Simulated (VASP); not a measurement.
The system is Be.

```
Be
1.0
     2.28660    0.00000    0.00000
    -1.14330    1.98025    0.00000
     0.00000    0.00000    3.58330
Be
2
Direct
  0.33333 0.66667 0.25000
  0.66667 0.33333 0.75000
```

```yaml
Program: VASP 6.6.1
Task: relaxation of cell and atoms
Functional: LDA
Potentials_or_basis: VASP PAW LDA potentials, release 64 (Be)
Cutoff: 600 eV
k_mesh: 16 × 16 × 9
Occupations: fermi-dirac, width 0.1 eV
Spin: no spin polarisation
```

At the start: pressure -8.0 GPa; volume 8.11 Å³/atom.

Where does the relaxation end?

Over 6 steps the energy falls by 14.0 meV/atom and the volume is 7.57 Å³/atom (-6.7 %); space group P6_3/mmc (No. 194, to 0.1 Å) before and after.

Step by step:
```
step  energy change (eV)  largest force (eV/Å)  pressure (GPa)  volume (Å³)
   1              0.0000                0.0000           -7.98        16.23
   2             -0.0275                0.0000           -1.17        15.29
   3             -0.0280                0.0000           -0.03        15.16
   4             -0.0280                0.0000            0.15        15.14
   5             -0.0281                0.0000            0.15        15.14
   6             -0.0281                0.0000            0.15        15.14
```

Final structure:
```
Be
1.0
     2.23114    0.00000    0.00000
    -1.11557    1.93223    0.00000
     0.00000    0.00000    3.51077
Be
2
Cartesian
  0.0000 1.2882 0.8777
  1.1156 0.6441 2.6331
```

Cost: the LDA cell relaxation behind this (2 atoms in its input) took 47 s on one MPI rank of Intel Xeon 8481C. The command was `mpirun -np 1 vasp_std > vasp.out`. The host was shared, so the time is rough.
